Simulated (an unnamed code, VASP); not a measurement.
## AgBr in VASP and in the unnamed code

The input INCAR:

```
PREC = Accurate
ENCUT = 500
EDIFF = 1E-7
ISMEAR = -1
SIGMA = 0.03
LREAL = False
LASPH = True
NELM = 120
ALGO = Normal
ISIF = 3
LWAVE = False
LCHARG = False
GGA = PE
IBRION = 2
NSW = 100
EDIFFG = -0.005
GGA_COMPAT = False
NELMIN = 4
```

Contents of KPOINTS:

```
Automatic mesh
0
Gamma
  13 13 13
```

The input POSCAR:

```
AgBr
1.0
    0.0000000000      2.6232327377      2.6232327377
    2.6232327377      0.0000000000      2.6232327377
    2.6232327377      2.6232327377      0.0000000000
Ag Br
1 1
Direct
    0.0000000000      0.0000000000      0.0000000000
    0.5000000000      0.5000000000      0.5000000000
```

Input for the unnamed code:

```yaml
crystal:
  lattice:
    - [0.0, 2.6232327377, 2.6232327377]
    - [2.6232327377, 0.0, 2.6232327377]
    - [2.6232327377, 2.6232327377, 0.0]
  atoms:
    - { symbol: Ag, position: [0.0, 0.0, 0.0] }
    - { symbol: Br, position: [0.5, 0.5, 0.5] }
kpoints:
  mp_grid: { grid: [13, 13, 13] }
scf:
  occupations: { method: fermi_dirac, width: 0.03 }
hamiltonian:
  xc: pbe
  pseudopotentials: { kind: paw }
output:
  forces: true
  stress: true
relax:
  f_tol: 0.005
  max_steps: 80
  cell: {}
```

Alike in both runs: task relaxation of cell and atoms; functional PBE; k mesh 13 × 13 × 13; occupations fermi-dirac, width 0.03 eV; no spin polarisation.

|  | VASP | unnamed code |
| --- | --- | --- |
| version | VASP 6.6.1 | unnamed code |
| potentials or method | VASP PAW PBE potentials, release 64 (Ag, Br) | PAW with the unnamed code's default frozen-core files, scalar-relativistic |
| plane-wave cutoff (eV) | 500 | 420 |
| valence electrons in the cell | 18 | 26 |

```csv
,VASP,unnamed code,unnamed code less VASP
relaxed volume (Å³/atom),24.78,24.91,+0.129
relaxed cell length with the largest relative difference (Å),4.123,4.130,+0.0071
```

VASP's potentials hold 18 valence electrons a cell and the unnamed code's 26, so a difference there can come from the potentials and not from the codes.

Noted on VASP's run: the volume moved by over 15 %.
